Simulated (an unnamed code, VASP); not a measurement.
**Two plane-wave programs on RuF2**

File INCAR:

```
SYSTEM = RuF2
PREC = Accurate ; ENCUT = 600
EDIFF = 1E-7 ; ISMEAR = 0
SIGMA = 0.05 ; LREAL = .FALSE.
LASPH = .TRUE. ; NELM = 80
ALGO = Normal ; ISIF = 3
LWAVE = .FALSE. ; LCHARG = .FALSE.
GGA = PS ; IBRION = 2
NSW = 80 ; EDIFFG = -0.01
```

The input KPOINTS:

```
regular mesh
0
G
  12 12 8
  0 0 0
```

Contents of POSCAR:

```
RuF2
1.0
    2.8465612488      0.0000000000      0.0000000000
   -1.4232806244      2.4651943549      0.0000000000
    0.0000000000      0.0000000000      4.5920940900
Ru F
1 2
Direct
    0.0000000000      0.0000000000      0.0000000000
    0.3333333333      0.6666666667      0.2520000000
    0.6666666667      0.3333333333      0.7480000000
```

Input for the unnamed code:

```yaml
crystal:
  lattice:
    - [2.8465612488, 0.0, 0.0]
    - [-1.4232806244, 2.4651943549, 0.0]
    - [0.0, 0.0, 4.59209409]
  atoms:
    - { symbol: Ru, position: [0.0, 0.0, 0.0] }
    - { symbol: F, position: [0.3333333333, 0.6666666667, 0.252] }
    - { symbol: F, position: [0.6666666667, 0.3333333333, 0.748] }
basis:
  ecutwfc: 420
  ecutrho_ratio: 4
kpoints:
  mp_grid: { grid: [12, 12, 8] }
hamiltonian:
  xc: pbesol
scf:
  occupations: { method: gaussian, width: 0.05 }
output:
  forces: true
  stress: true
  eigenvalues: true
relax:
  f_tol: 0.01
  max_steps: 60
  cell: { stress_tol: 0.04 }
```

Alike in both runs: task relaxation of cell and atoms; functional PBEsol; k mesh 12 × 12 × 8; occupations gaussian, width 0.05 eV; no spin polarisation.

```csv
,VASP,unnamed code
version,VASP 6.6.1,unnamed code
potentials or method,"VASP PAW PBE potentials, release 64 (Ru_pv, F), cutoff 600 eV","scalar-relativistic, plane waves, PAW"
valence electrons in the cell,28,30
```

|  | VASP | unnamed code | unnamed code less VASP |
| --- | --- | --- | --- |
| gap on the k mesh at the Fermi level, each at its own relaxed structure (eV) | 0.51 | 0.53 | +0.022 |
| relaxed volume (Å³/atom) | 12.58 | 12.88 | +0.302 |
| relaxed length of the cell vector where the two differ most in proportion (Å) | 4.210 | 4.306 | +0.0958 |

VASP's potentials were made for PBE, not for PBEsol. VASP's potentials hold 28 valence electrons a cell and the unnamed code's 30, so a difference there can come from the potentials and not from the codes.

Noted on VASP's run: the volume moved by over 15 %.

Cost of the runs:

|  | unnamed code | VASP |
| --- | --- | --- |
| wall time | 43 s | not given |
| run on | 4 threads | 1 core |
| processor | not recorded | virtual AMD Turin |
| launch command | `dft run input.yaml --threads 4 --pin off --max-ram 4096MiB --backend cpu --events-out ev --progress --plain --runs-dir out` | `mpirun -np 1 vasp_std > vasp.out` |

Each time is that of a single run on a host shared with other jobs, which can slow it. The unnamed code's time covers its whole relaxation, of 18 steps. The unnamed code was a development build. These times show the scale of the cost.
